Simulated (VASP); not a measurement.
# Sb (P-1) in VASP: further runs, part 2 of 2

VASP 6.6.1.

## 3. Single point, PBEsol-based screened hybrid with 25 % exact exchange

The input, POSCAR:

```
Sb
1.0
    0.1733647600      2.3885337500      2.4958692300
    2.4173055400      0.0646925500      2.6045414300
    2.3204533900      2.4003538000      0.1615447000
Sb
1
Direct
    0.0000000000      0.0000000000      0.0000000000
```

The input, INCAR.step1:

```
PREC     = Accurate       # precision mode
ENCUT    = 520            # plane-wave cutoff, eV
EDIFF    = 1E-5           # SCF threshold, eV
ISMEAR   = -1             # smearing method
SIGMA    = 0.05           # smearing width, eV
LREAL    = False          # projectors in reciprocal space
LASPH    = True           # aspherical terms in the spheres
NELM     = 100            # most SCF steps
ALGO     = Normal         # electronic algorithm
ISIF     = 2              # what is computed and relaxed
LWAVE    = True           # write WAVECAR
NBANDS   = 8              # bands
GGA      = PE             # functional
```

The input, INCAR.step2:

```
PREC     = Accurate       # precision mode
ENCUT    = 520            # plane-wave cutoff, eV
EDIFF    = 1E-6           # SCF threshold, eV
ISMEAR   = -1             # smearing method
SIGMA    = 0.05           # smearing width, eV
LREAL    = False          # projectors in reciprocal space
LASPH    = True           # aspherical terms in the spheres
NELM     = 100            # most SCF steps
ALGO     = Normal         # electronic algorithm
ISIF     = 2              # what is computed and relaxed
LWAVE    = False          # write WAVECAR
LCHARG   = True           # write CHGCAR
GGA      = PS             # functional
LHFCALC  = True           # exact exchange
AEXX     = 0.25           # exact-exchange fraction
HFSCREEN = 0.207          # screening, 1/A
PRECFOCK = Normal       
LELF     = True           # ELF
LVHAR    = True         
NBANDS   = 8              # bands
ISTART   = 1
```

The input, KPOINTS:

```
Automatic mesh
0
Gamma
  5 5 5
```

Potentials or basis: VASP PAW PBE potentials, release 64 (Sb).

Command:

```bash
$ cat potpaw_PBE.64/Sb/POTCAR > POTCAR
$ cp INCAR.step1 INCAR
$ mpirun -np 1 vasp_std > vasp.out
$ cp INCAR.step2 INCAR
$ mpirun -np 1 vasp_std > vasp.out
```

OUTCAR:

```text
PREC = Accurate
   ENCUT = 520
   EDIFF = 1E-6
   ISMEAR = -1
   LREAL = False
   LASPH = True
   NELM = 100
   ISIF = 2
   GGA = PS
   LHFCALC = True
   AEXX = 0.25
   HFSCREEN = 0.207
   PRECFOCK = Normal
   ISTART = 1

 ion  position               nearest neighbor table
   1  0.000  0.000  0.000-

  Warning from LATTYP: Got some problem with cell dimensions!
[... 461 lines left out ...]
      5      15.2821      0.00000
      6      18.8612      0.00000
      7      21.6598      0.00000
      8      22.8199      0.00000

 [... further k-points ...]

------------------------ aborting loop because EDIFF is reached ----------------------------------------

  FORCE on cell =-STRESS in cart. coord.  units (eV):
  Direction    XX          YY          ZZ          XY          YZ          ZX
  --------------------------------------------------------------------------------------
  -------------------------------------------------------------------------------------
  Total       -0.5404215     -0.3122124     -0.4366168     -0.2466786     -0.1091811      0.3272811
  in kB      -32.6389015    -18.8561504    -26.3695881    -14.8982180     -6.5940234     19.7662287
  external PRESSURE =     -25.9548800 kB  Pullay stress =       0.0000000 kB

 VOLUME and BASIS-vectors are now :
 -----------------------------------------------------------------------------
  energy-cutoff  :      520.00
  volume of cell :       26.53
      direct lattice vectors                 reciprocal lattice vectors
     0.173364760  2.388533750  2.495869230    -0.235273108  0.213102125  0.213066631
     2.417305540  0.064692550  2.604541430     0.211288965 -0.217261020  0.193241382
     2.320453390  2.400353800  0.161544700     0.228420051  0.210407962 -0.217225526

 POSITION                                       TOTAL-FORCE (eV/Angst)
 -----------------------------------------------------------------------------------
      0.00000      0.00000      0.00000         0.000000      0.000000      0.000000
 -----------------------------------------------------------------------------------
    total drift:                                0.000021     -0.000015      0.000026

  FREE ENERGIE OF THE ION-ELECTRON SYSTEM (eV)
  ---------------------------------------------------
  free  energy   TOTEN  =        -4.9418565436 eV

  energy  without entropy=       -4.9368327738  energy(sigma->0) =       -4.93934466
```

OUTCAR.step1:

```text
PREC = Accurate
   ENCUT = 520
   EDIFF = 1E-5
   ISMEAR = -1
   LREAL = False
[... 487 lines left out ...]

 POSITION                                       TOTAL-FORCE (eV/Angst)
 -----------------------------------------------------------------------------------
      0.00000      0.00000      0.00000         0.000000      0.000000      0.000000
 -----------------------------------------------------------------------------------
    total drift:                                0.000000      0.000000      0.000000

  FREE ENERGIE OF THE ION-ELECTRON SYSTEM (eV)
  ---------------------------------------------------
  free  energy   TOTEN  =        -3.7881867873 eV

  energy  without entropy=       -3.7811105717  energy(sigma->0) =       -3.78464868
```

OSZICAR.step1:

```text
N       E                     dE             d eps       ncg     rms          rms(c)
DAV:   1     0.514866252131E+01    0.51487E+01   -0.17866E+03  1024   0.421E+02
DAV:   2    -0.369775061702E+01   -0.88464E+01   -0.84543E+01  1432   0.527E+01
DAV:   3    -0.379339938145E+01   -0.95649E-01   -0.94578E-01  1184   0.616E+00
DAV:   4    -0.379373047845E+01   -0.33110E-03   -0.33109E-03  1576   0.431E-01
DAV:   5    -0.379373071984E+01   -0.24139E-06   -0.24054E-06  1320   0.896E-03    0.179E+00
DAV:   6    -0.379012888305E+01    0.36018E-02   -0.19950E-03  1200   0.232E-01    0.102E+00
DAV:   7    -0.378817614684E+01    0.19527E-02   -0.41937E-03  1176   0.337E-01    0.520E-02
DAV:   8    -0.378818643612E+01   -0.10289E-04   -0.58205E-05  1416   0.590E-02    0.594E-03
DAV:   9    -0.378818678733E+01   -0.35121E-06   -0.83506E-07  1088   0.710E-03
   1 F= -.37881868E+01 E0= -.37846487E+01  d E =-.707622E-02
```

Wall time 13 min (1 thread of Intel Xeon Platinum 8259CL at 2.50GHz (Skylake/Cascade Lake), shared host); peak memory 0.27 GiB.

Results:

| Quantity | Value |
| --- | --- |
| Free energy | -4.9419 eV |
| Pressure | -2.6 GPa |
| Band gap on the k mesh | zero (an odd number of electrons rules out a gap without spin polarisation) |

Caveat: the k points lie up to 0.48 Å⁻¹ apart, too coarse for converged energies and pressures of a metal; the PAW data sets were made with another functional, which shifts forces and pressure a little; spin-orbit coupling is left out, which moves the levels of the heavy elements; an odd number of electrons without spin polarisation forces a metal; a magnetic or distorted state may lie lower.

## 4. Single point, r2SCANh

POSCAR is that of step 3.

The input, INCAR.step1:

```
PREC = Accurate ; ENCUT = 520
EDIFF = 1E-5 ; ISMEAR = -1
SIGMA = 0.05 ; LREAL = F
LASPH = T ; NELM = 60
ALGO = Normal ; ISIF = 2
LWAVE = T ; LCHARG = F
GGA = PE ; NBANDS = 8
```

The input, INCAR.step2:

```
PREC = Accurate ; ENCUT = 520
EDIFF = 1E-6 ; ISMEAR = -1
SIGMA = 0.05 ; LREAL = F
LASPH = T ; NELM = 60
ALGO = Normal ; ISIF = 2
LWAVE = F ; LCHARG = F
METAGGA = R2SCAN ; LHFCALC = T
AEXX = 0.1 ; LMIXTAU = T
PRECFOCK = Normal ; ISTART = 1
NBANDS = 8
```

KPOINTS is that of step 3.

Command:

```bash
$ cat potpaw_PBE.64/Sb/POTCAR > POTCAR
$ cp INCAR.step1 INCAR
$ mpirun -np 1 vasp_std > vasp.out
$ cp INCAR.step2 INCAR
$ mpirun -np 1 vasp_std > vasp.out
```

Run time: 15 min. Hardware: 1 thread of Intel Xeon Platinum 8259CL at 2.50GHz (Skylake/Cascade Lake), shared host; peak memory 0.18 GiB.

Results (log left out):

| Item | Value |
| --- | --- |
| Free energy | -23.6277 eV |
| Pressure | 0.6 GPa |
| Band gap on the k mesh | zero (an odd number of electrons rules out a gap without spin polarisation) |

Stress tensor (GPa, compression positive):
```
-0.37 -1.63  1.98
-1.63  1.58 -0.90
 1.98 -0.90  0.67
```

Levels at points of the mesh, in eV from the Fermi level:
| k point | band 1 | band 2 | band 3 | band 4 | band 5 | band 6 |
| --- | --- | --- | --- | --- | --- | --- |
| (0.00, 0.00, 0.00) | -14.37 | 4.71 | 6.13 | 7.52 | 9.32 | 10.70 |

Caveat: the k points lie up to 0.48 Å⁻¹ apart, too coarse for converged energies and pressures of a metal; the PAW data sets were made with another functional, which shifts forces and pressure a little; spin-orbit coupling is left out, which moves the levels of the heavy elements; an odd number of electrons without spin polarisation forces a metal; a magnetic or distorted state may lie lower.

## 5. Single point, HF

POSCAR is that of step 4.

The input, INCAR.step1:

```
  ALGO = Normal
  EDIFF = 1E-5
  ENCUT = 520
  GGA = PE
  ISIF = 2
  ISMEAR = -1
  LASPH = T
  LCHARG = F
  LREAL = F
  LWAVE = T
  NBANDS = 8
  NELM = 60
  PREC = Accurate
  SIGMA = 0.05
```

The input, INCAR.step2:

```
  AEXX = 1.0
  AGGAC = 0.0
  ALDAC = 0.0
  ALGO = Normal
  EDIFF = 1E-6
  ENCUT = 520
  GGA = PE
  ISIF = 2
  ISMEAR = -1
  ISTART = 1
  LASPH = T
  LCHARG = F
  LHFCALC = T
  LREAL = F
  LWAVE = F
  NBANDS = 8
  NELM = 60
  PREC = Accurate
  PRECFOCK = Normal
  SIGMA = 0.05
```

The input, KPOINTS:

```
k-points
0
Gamma
  5 5 5
```

Command:

```bash
$ cat potpaw_PBE.64/Sb/POTCAR > POTCAR
$ cp INCAR.step1 INCAR
$ mpirun -np 1 vasp_std > vasp.out
$ cp INCAR.step2 INCAR
$ mpirun -np 1 vasp_std > vasp.out
```

It took 42 min on 1 thread of Intel Xeon Platinum 8259CL at 2.50GHz (Skylake/Cascade Lake), shared host; peak memory 0.17 GiB.

The run converged. Its results:

```yaml
Free_energy: -27.3942 eV
Pressure: -25.7 GPa
Band_gap_on_the_k_mesh: zero (an odd number of electrons rules out a gap without spin polarisation)
```

Stress tensor (GPa, compression positive):
```
-53.11   4.07  20.24
  4.07 -20.36  -0.19
 20.24  -0.19  -3.56
```

Levels at points of the mesh, in eV from the Fermi level:
| k point | band 1 | band 2 | band 3 | band 4 | band 5 | band 6 |
| --- | --- | --- | --- | --- | --- | --- |
| (0.00, 0.00, 0.00) | -12.91 | 1.69 | 6.17 | 7.14 | 18.98 | 20.77 |

Caveat: the k points lie up to 0.48 Å⁻¹ apart, too coarse for converged energies and pressures of a metal; the PAW data sets were made with another functional, which shifts forces and pressure a little; spin-orbit coupling is left out, which moves the levels of the heavy elements; an odd number of electrons without spin polarisation forces a metal; a magnetic or distorted state may lie lower.

## 6. Single point, PBE0

This run uses another cell than the first one, of 26.80 Å³/atom.

The input, POSCAR:

```
Sb
1.0
    0.1871005478      2.3847395425      2.4954213444
    2.4518663670     -0.0023194130      2.6790085960
    2.2648619673      2.3871664305      0.1871187691
Sb
1
Direct
    0.0000000000      0.0000000000      0.0000000000
```

The input, INCAR.step1:

```
  PREC = Accurate
  ENCUT = 520
  EDIFF = 1E-5
  ISMEAR = -1
  SIGMA = 0.05
  LREAL = False
  LASPH = True
  NELM = 100
  ALGO = Normal
  ISIF = 2
  LWAVE = True
  LCHARG = False
  GGA = PE
  NBANDS = 8
```

The input, INCAR.step2:

```
  PREC = Accurate
  ENCUT = 520
  EDIFF = 1E-7
  ISMEAR = -1
  SIGMA = 0.05
  LREAL = False
  LASPH = True
  NELM = 100
  ALGO = Normal
  ISIF = 2
  LWAVE = False
  LCHARG = False
  GGA = PE
  LHFCALC = True
  AEXX = 0.25
  PRECFOCK = Normal
  ISTART = 1
  NBANDS = 8
```

The input, KPOINTS:

```
regular mesh
0
Gamma
  5 5 5
```

Potentials or basis: VASP PAW PBE potentials, release 64 (Sb).

Command:

```bash
$ cat potpaw_PBE.64/Sb/POTCAR > POTCAR
$ cp INCAR.step1 INCAR
$ mpirun -np 1 vasp_std > vasp.out
$ cp INCAR.step2 INCAR
$ mpirun -np 1 vasp_std > vasp.out
```

Run time: 27 min. Hardware: 1 thread of Intel Xeon Platinum 8259CL at 2.50GHz (Skylake/Cascade Lake), shared host; peak memory 0.17 GiB.

It converged, with:

| Quantity | Value |
| --- | --- |
| Free energy | -5.2194 eV |
| Pressure | -1.2 GPa |
| Band gap on the k mesh | zero (an odd number of electrons rules out a gap without spin polarisation) |

Stress tensor (GPa, compression positive):
```
-1.31  0.00  0.21
 0.00 -1.22  0.01
 0.21  0.01 -1.13
```

Levels at points of the mesh, in eV from the Fermi level:
```tsv
k point	band 1	band 2	band 3	band 4	band 5
(0.00, 0.00, 0.00)	-14.83	4.89	5.86	8.36	9.46
```

Caveat: the k points lie up to 0.48 Å⁻¹ apart, too coarse for converged energies and pressures of a metal; the PAW data sets were made with another functional, which shifts forces and pressure a little; spin-orbit coupling is left out, which moves the levels of the heavy elements; an odd number of electrons without spin polarisation forces a metal; a magnetic or distorted state may lie lower.

## 7. Overview

| level | cell | share of exact exchange | screening parameter | gap on the mesh (eV) | pressure (GPa) |
| --- | --- | --- | --- | --- | --- |
| PBE-based screened hybrid with 25 % exact exchange | a = 3.459, b = 3.554, c = 3.342 Å, angles 58.6, 55.6, 54.9°, 1 atom | 0.25 | 0.3 1/Å | none | -0.5 |
| PBEsol-based screened hybrid with 25 % exact exchange | a = 3.459, b = 3.554, c = 3.342 Å, angles 58.6, 55.6, 54.9°, 1 atom | 0.25 | 0.207 1/Å | none | -2.6 |
| r2SCANh | a = 3.459, b = 3.554, c = 3.342 Å, angles 58.6, 55.6, 54.9°, 1 atom | 0.1 | - | none | 0.6 |
| HF | a = 3.459, b = 3.554, c = 3.342 Å, angles 58.6, 55.6, 54.9°, 1 atom | 1 | - | none | -25.7 |
| PBE0 | a = 3.457, b = 3.632, c = 3.296 Å, angles 59.6, 54.7, 55.3°, 1 atom | 0.25 | - | none | -1.2 |

Alike in all rows: task single point; potentials or basis VASP PAW PBE potentials, release 64 (Sb); no spin polarisation; k mesh 5 × 5 × 5; cutoff (eV) 520; smearing fermi-dirac 0.05 eV.

Caveats: all runs use coarse meshes; the PAW data sets were made with another functional, which shifts forces and pressure a little; spin-orbit coupling is left out, which moves the levels of the heavy elements; an odd number of electrons without spin polarisation forces a metal; a magnetic or distorted state may lie lower.

Absolute energies hang on the potentials; compare differences alone.
